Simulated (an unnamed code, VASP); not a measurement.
## BN in VASP and in the unnamed code

File INCAR:

```
  PREC = Accurate
  ENCUT = 520
  EDIFF = 1E-6
  ISMEAR = 0
  SIGMA = 0.02
  LREAL = F
  LASPH = T
  NELM = 120
  ALGO = Normal
  ISIF = 2
  LWAVE = F
  LCHARG = F
  LDIPOL = T
  IDIPOL = 3
  DIPOL = 0.5 0.5 0.500
  GGA = PE
  IVDW = 12
  NBANDS = 11
  GGA_COMPAT = F
  NELMDL = -8
```

File KPOINTS:

```
regular mesh
0
Gamma
  12 12 1
```

The input POSCAR:

```
BN
1.0
    2.5620000000      0.0000000000      0.0000000000
   -1.2810000000      2.2187570845      0.0000000000
    0.0000000000      0.0000000000     28.0000000000
B N
1 1
Direct
    0.3333333333      0.6666666667      0.5101964286
    0.6666666667      0.3333333333      0.4898035714
```

Input for the unnamed code:

```yaml
crystal:
  lattice:
    - [2.562, 0.0, 0.0]
    - [-1.281, 2.2187570845, 0.0]
    - [0.0, 0.0, 28.0]
  atoms:
    - { symbol: B, position: [0.3333333333, 0.6666666667, 0.5101964286] }
    - { symbol: "N", position: [0.6666666667, 0.3333333333, 0.4898035714] }
  periodic: [true, true, false]
basis:
  ecutwfc: 420
kpoints:
  mp_grid: { grid: [12, 12, 1] }
hamiltonian:
  xc: pbe
  pseudopotentials: { kind: paw, paw: { folder: soft_1 } }
  dispersion: d3bj
scf:
  occupations: { method: gaussian, width: 0.02 }
output:
  forces: true
  stress: true
  eigenvalues: true
```

Alike in both runs: task single point; functional PBE; dispersion D3(BJ); k mesh 12 × 12 × 1; occupations gaussian, width 0.02 eV; no spin polarisation.

|  | VASP | unnamed code |
| --- | --- | --- |
| version | VASP 6.6.1 | unnamed code |
| potentials or method | VASP PAW PBE potentials, release 64 (B, N), cutoff 520 eV | scalar-relativistic, plane waves, PAW |
| valence electrons in the cell | 8 | 8 |

```tsv
	VASP	unnamed code	unnamed code less VASP
gap on the k mesh at the Fermi level (eV)	1.72	1.72	-0.005
least direct gap on the mesh (eV)	1.72	1.72	-0.005
rms of the force components (eV/Å)	4.679	4.686	+0.0071
```

Atom by atom the forces differ by 0.007 eV/Å (rms over components).

Run times:

|  | VASP | unnamed code |
| --- | --- | --- |
| wall time | not given | 3.8 s |
| run on | 1 core | 1 thread |
| processor | Intel Xeon 6975P-C (Granite Rapids) | Arm Neoverse V2 |
| launch command | `mpirun -np 1 vasp_std > vasp.out` | `dft run input.yaml --threads 1 --pin off --max-ram 3072MiB --backend cpu --events-out ev --progress --plain --runs-dir out` |

Each run was timed once on a host shared with other jobs, which can slow it. A time includes anything else that the run computed. The unnamed code was a development build. These times show the scale of the cost.
